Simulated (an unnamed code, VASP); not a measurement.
# Ni in VASP and in the unnamed code

POSCAR

```
Ni
1.0
    0.0000000000      2.5461732853      2.5461732853
    2.5461732853      0.0000000000      2.5461732853
    2.5461732853      2.5461732853      0.0000000000
Ni
2
Direct
    0.1250000000      0.1250000000      0.1250000000
    0.8750000000      0.8750000000      0.8750000000
```

File INCAR.step1:

```
ALGO = Normal
EDIFF = 1E-4
ENCUT = 520
GGA = PE
ISMEAR = -1
ISPIN = 2
LASPH = T
LCHARG = F
LMAXMIX = 4
LREAL = F
LWAVE = T
MAGMOM = 0.93 0.93
NBANDS = 21
NELM = 150
PREC = Accurate
SIGMA = 0.05
```

The input INCAR.step2:

```
ALGO = Normal
EDIFF = 1E-6
ENCUT = 520
ISIF = 2
ISMEAR = -1
ISPIN = 2
ISTART = 1
LASPH = T
LCHARG = T
LELF = T
LMAXMIX = 4
LMIXTAU = T
LORBIT = 11
LREAL = F
LVHAR = T
LWAVE = F
MAGMOM = 0.93 0.93
METAGGA = R2SCAN
NBANDS = 21
NELM = 150
PREC = Accurate
SIGMA = 0.05
```

Contents of KPOINTS:

```
k-points
0
Gamma
  12 12 12
```

Input for the unnamed code:

```yaml
crystal:
  lattice:
    - [0.0, 2.5461732853, 2.5461732853]
    - [2.5461732853, 0.0, 2.5461732853]
    - [2.5461732853, 2.5461732853, 0.0]
  atoms:
    - { symbol: Ni, position: [0.125, 0.125, 0.125], spin: 0.93 }
    - { symbol: Ni, position: [0.875, 0.875, 0.875], spin: 0.93 }
hamiltonian:
  xc: r2scan
  pseudopotentials:
    kind: paw
    paw:
      Ni: "pseudopotentials/Ni.paw"
basis:
  ecutwfc: 500
  fft_grid_basis: typed
kpoints:
  mp_grid: { grid: [12, 12, 12], shift: [0, 0, 0] }
magnetization:
  spin_polarized: true
scf:
  occupations: { method: fermi_dirac, width: 0.05 }
  lower_state_search: "off"
output:
  stress: true
  write_density: true
  write_potential: true
  elf: true
  volumetric_format: npy
```

Alike in both runs: task single point; functional r2SCAN; k mesh 12 × 12 × 12; occupations fermi-dirac, width 0.05 eV; collinear spin.

|  | VASP | unnamed code |
| --- | --- | --- |
| version | VASP 6.6.1 | unnamed code |
| potentials or method | VASP PAW PBE potentials, release 64 (Ni) | plane waves (500 eV) with PAW, scalar-relativistic |
| plane-wave cutoff (eV) | 520 | 500 |
| valence electrons in the cell | 20 | 36 |

|  | VASP | unnamed code | unnamed code less VASP |
| --- | --- | --- | --- |
| pressure (GPa) | -3.6 | -3.5 | +0.06 |
| net moment per atom (μB) | 0.85 | 0.87 | +0.019 |
| size of the moment on the site where the two differ most (μB) | 0.86 | 0.95 | +0.084 |

VASP's potentials were made for PBE, not for r2SCAN. Site moments also hang on the region over which each program counts them. With one functional, cell and mesh, what is left measures potentials, basis and numerics. VASP's potentials hold 20 valence electrons a cell and the unnamed code's 36, so a difference there can come from the potentials and not from the codes. The unnamed code's warnings: stability check not made.

Cost of the runs:

- unnamed code: 65 s of wall time on 1 thread of an Intel Xeon Platinum 8259CL (Skylake/Cascade Lake), started by `dft run input.yaml --threads 1 --pin off --max-ram 3584MiB --backend cpu --events-out ev --progress --plain --runs-dir out`.

Each run was timed once on a host shared with other jobs, which can slow it. A run may also have computed things that aren't shown. The unnamed code was a development build. These times show the scale of the cost.
